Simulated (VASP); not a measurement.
Set up this calculation in VASP 6.6.1, as the native input.

```yaml
Task: relaxation of the atoms
Functional: PBEsol
Potentials_or_basis: VASP PAW PBE potentials, release 64 (B, N)
Cutoff: 520 eV
k_mesh: 9 × 9 × 6
Occupations: gaussian, width 0.02 eV
Spin: no spin polarisation
Dipole_correction: no
Further_INCAR_settings: ALGO = Normal; EDIFF = 1e-07; IBRION = 2; EDIFFG = -0.002; NSW = 60
```

The structure of BN lies in POSCAR:

```
BN
1.0
    2.5663988972      0.0000000000      0.0000000000
   -1.2831994486      2.2225666412      0.0000000000
    0.0000000000      0.0000000000      4.3041754632
B N
2 2
Direct
    0.3333333333      0.6666666667     -0.0004222430
    0.6666666667      0.3333333333      0.4995777570
    0.3333333333      0.6666666667      0.3744222430
    0.6666666667      0.3333333333      0.8744222430
```

This cell differs from its parent crystal: strained cell.

One way to write it, as run:

INCAR

```
SYSTEM = BN
ALGO = Normal
EDIFF = 1E-7
EDIFFG = -0.002
ENCUT = 520
GGA = PS
GGA_COMPAT = .False.
IBRION = 2
ISIF = 2
ISMEAR = 0
LASPH = .True.
LCHARG = .False.
LREAL = .False.
LWAVE = .False.
NELM = 120
NELMIN = 4
NSW = 60
PREC = Accurate
SIGMA = 0.02
```

KPOINTS

```
k-points
0
Gamma
  9 9 6
  0 0 0
```

Potentials or basis: VASP PAW PBE potentials, release 64 (B, N).

Command:

```sh
$ cat potpaw_PBE.64/B/POTCAR potpaw_PBE.64/N/POTCAR > POTCAR
$ mpirun -np 1 vasp_std > vasp.out
```

It gave:

```json
{
 "Energy gained by relaxing": "0.0 meV/atom",
 "Ionic steps": "3",
 "Pressure after relaxing": "-15.0 GPa",
 "Band gap on the k mesh": "5.00 eV (least direct gap 7.85 eV)"
}
```

Caveat: the cell differs from its parent crystal (strained cell); the PAW data sets were made with another functional, which shifts forces and pressure a little.

Wall time 25 s on 1 thread of Intel Xeon 8481C, on a shared host, peak memory 0.13 GiB.
